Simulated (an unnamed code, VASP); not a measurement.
One calculation of C, two programs

```xyz
15
Lattice="0.0000 3.5538 -3.5538 -3.5538 0.0000 -3.5538 -3.5538 3.5538 0.0000" Properties=species:S:1:pos:R:3 pbc="T T T"
C    -3.5538    1.7769   -3.5538
C    -1.7769    3.5538   -3.5538
C    -1.7769    1.7769   -1.7769
C    -5.3307    5.3307   -5.3307
C    -5.3307    3.5538   -3.5538
C    -3.5538    5.3307   -3.5538
C    -3.5538    3.5538   -1.7769
C    -2.6653    4.4422   -4.4422
C    -2.6653    2.6653   -2.6653
C    -4.3312    4.3312   -6.1081
C    -4.4422    2.6653   -4.4422
C    -4.4422    6.2191   -4.4422
C    -4.4422    4.4422   -2.6653
C    -6.2191    6.2191   -6.2191
C    -6.2191    4.4422   -4.4422
```

Change from the starting cell: C vacancy; atom 10 moved 0.125 of the way to it and +0.000 Å across, host rigid.

Alike in both runs: task single point; functional PBEsol; k mesh 6 × 6 × 6; occupations gaussian, width 0.05 eV; no spin polarisation.

|  | VASP | unnamed code |
| --- | --- | --- |
| version | VASP 6.6.1 | unnamed code |
| potentials or method | VASP PAW PBE potentials, release 64 (C_h) | scalar-relativistic, plane waves, PAW |
| plane-wave cutoff (eV) | 1000 | 420 |
| valence electrons in the cell | 60 | 60 |

```csv
,VASP,unnamed code,unnamed code less VASP
gap on the k mesh at the Fermi level (eV),none,none,-
rms of the force components (eV/Å),1.297,1.299,+0.0022
```

VASP's potentials were made for PBE, not for PBEsol, and the unnamed code warns of the same on its side. Atom by atom the forces differ by 0.003 eV/Å (rms over components). A gap of «none» marks a metal or a gap that the smearing closes.

Run times:

- unnamed code: 8.5 s of wall time on 4 threads of an Arm Neoverse N1, started by `dft run input.yaml --threads 4 --pin off --max-ram 8192MiB --backend cpu --events-out ev --progress --plain --runs-dir out`.

Each run was timed once on a shared host, so it is rough. A run may also have computed things that aren't shown. The unnamed code was a development build. These times show the scale of the cost.
